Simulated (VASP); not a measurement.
A run of VASP 6.6.1 is set up as follows.

The input INCAR:

```
SYSTEM = CaO
PREC = Accurate
ENCUT = 520
EDIFF = 1E-6
ISMEAR = 0
SIGMA = 0.02
LREAL = .False.
LASPH = .True.
NELM = 60
ALGO = Normal
ISIF = 2
LWAVE = .False.
LCHARG = .False.
GGA = PE
NBANDS = 24
```

File KPOINTS:

```
Automatic mesh
0
Gamma
  9 9 6
  0 0 0
```

The input POSCAR:

```
CaO
1.0
    3.3362148434      0.0000000000      0.0000000000
   -1.6681074217      2.8892468069      0.0000000000
    0.0000000000      0.0000000000      5.8405444906
Ca O
2 2
Direct
    0.0000000000      0.0000000000      0.0000000000
    0.3333333333      0.6666666667      0.5000000000
    0.6666666667      0.3333333333      0.2500000000
    0.6666666667      0.3333333333      0.7500000000
```

Potentials or basis: VASP PAW PBE potentials, release 64 (Ca_sv, O).

Launch:

```bash
$ cat potpaw_PBE.64/Ca_sv/POTCAR potpaw_PBE.64/O/POTCAR > POTCAR
$ mpirun -np 1 vasp_std > vasp.out
```

Q: Predict the pressure.

A: 0.5 GPa.

Q: Estimate the band gap on the k mesh.

A: 3.22 eV (least direct gap 3.50 eV).

Stress tensor (GPa, compression positive):
```
0.52 0.00 0.00
0.00 0.52 0.00
0.00 0.00 0.61
```

A k mesh can miss the band edges.

The PBE single point behind this (4 atoms in its input) took 30 s of wall time on one MPI rank of Intel Xeon 6975P-C (Granite Rapids). The host was shared with other jobs, which can slow a run.
